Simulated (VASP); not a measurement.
## La2NbO3: single point with PBE

La2NbO3:

```
La Nb O
1.0
     2.84963    1.64524    3.38833
    -2.84963    1.64524    3.38833
     0.00000   -3.29047    3.38833
La Nb O
2 1 3
Direct
  0.82824 0.82824 0.82824
  0.17176 0.17176 0.17176
  0.50000 0.50000 0.50000
  0.00000 0.50000 0.50000
  0.50000 0.00000 0.50000
  0.50000 0.50000 0.00000
```

The cell was generated, and may not be a known phase.

* Program: VASP 6.6.1
* Task: single point
* Functional: PBE
* Potentials or basis: VASP PAW PBE potentials, release 64 (La, Nb_sv, O)
* Cutoff: 520 eV
* k mesh: 6 × 6 × 6
* Occupations: gaussian, width 0.1 eV
* Spin: collinear spin, zero start
* Starting moments: [0.0, 0.0, 0.0, 0.0, 0.0, 0.0] μB
* Dipole correction: no
* Further INCAR settings: ALGO = Normal; EDIFF = 1e-06; NBANDS = 40

```yaml
Pressure: -0.1 GPa
Largest_force: 0.017 eV/Å
Net_moment: 0.00 μB per cell
Valence_electrons_inside_the_program's_atomic_spheres: La 8.86; Nb 10.57; O 4.98
```

Forces on the atoms (eV/Å):
```
La   0.000  0.000 -0.017
La   0.000  0.000  0.017
Nb   0.000  0.000  0.000
O    0.000  0.000  0.000
O    0.000  0.000  0.000
O    0.000  0.000  0.000
```

Stress tensor (GPa, compression positive):
```
 0.09  0.00  0.00
 0.00  0.09  0.00
 0.00  0.00 -0.49
```

Levels at points of the mesh, in eV from the Fermi level:
Spin up:
| k point | band 25 | band 26 | band 27 | band 28 | band 29 | band 30 |
| --- | --- | --- | --- | --- | --- | --- |
| (0.00, 0.00, 0.00) | -2.49 | -0.33 | -0.33 | 0.85 | 1.14 | 1.14 |
| (0.50, 0.00, 0.00) | -1.15 | -0.98 | 0.02 | 0.55 | 1.46 | 1.47 |
| (0.50, 0.50, 0.00) | -0.68 | -0.33 | 0.27 | 0.32 | 0.95 | 1.09 |
| (0.50, 0.50, 0.50) | 0.15 | 0.72 | 0.72 | 1.07 | 1.07 | 1.12 |
Spin down:
```
           k point  band 24  band 25  band 26  band 27  band 28  band 29  band 30  band 31
(0.00, 0.00, 0.00)    -3.61    -2.49    -0.33    -0.33     0.85     1.14     1.14     1.36
(0.50, 0.00, 0.00)    -3.74    -1.15    -0.97     0.02     0.55     1.46     1.47     1.70
(0.50, 0.50, 0.00)    -3.92    -0.68    -0.33     0.27     0.32     0.95     1.09     1.59
(0.50, 0.50, 0.50)    -3.30     0.15     0.72     0.72     1.07     1.07     1.12     1.48
```

It took 4.8 min on 1 thread of Intel(R) Xeon(R) Platinum 8488C (Sapphire Rapids), with other jobs on the host, peak memory 0.38 GiB.

Caveat: no moment was typed at the start, so none could form; spin-orbit coupling is left out, which moves the levels of the heavy elements.
